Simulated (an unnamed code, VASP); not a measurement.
# Nb in VASP and in the unnamed code

```
Nb
1.0
    -1.71641    1.71641    1.71641
     1.71641   -1.71641    1.71641
     1.71641    1.71641   -1.71641
Nb
1
Direct
  0.00000 0.00000 0.00000
```

Alike in both runs: task single point; functional PBEsol; k mesh 18 × 18 × 18; occupations gaussian, width 0.1 eV; no spin polarisation.

|  | VASP | unnamed code |
| --- | --- | --- |
| version | VASP 6.6.1 | unnamed code |
| potentials or method | VASP PAW PBE potentials, release 64 (Nb_sv) | scalar-relativistic, plane waves, PAW |
| plane-wave cutoff (eV) | 500 | 420 |
| valence electrons in the cell | 13 | 13 |

The unnamed code gave:

* gap on the k mesh at the Fermi level (eV): none
* pressure (GPa): -20.0

Problem. Which values does VASP return?

Solution. gap on the k mesh at the Fermi level (eV): none; pressure (GPa): -20.2.

VASP's potentials were made for PBE, not for PBEsol. A gap of «none» marks a metal or a gap that the smearing closes. With one functional, cell and mesh, what is left measures potentials, basis and numerics.

Cost of the runs:

- unnamed code: 5.2 s of wall time on 1 thread (processor not recorded), started by `dft run input.yaml --threads 1 --pin off --max-ram 1331MiB --backend cpu --events-out ev --progress --plain --runs-dir out`.

Each time is that of a single run on a shared host, so it is rough. A run may also have computed things that aren't shown. The unnamed code was a development build.
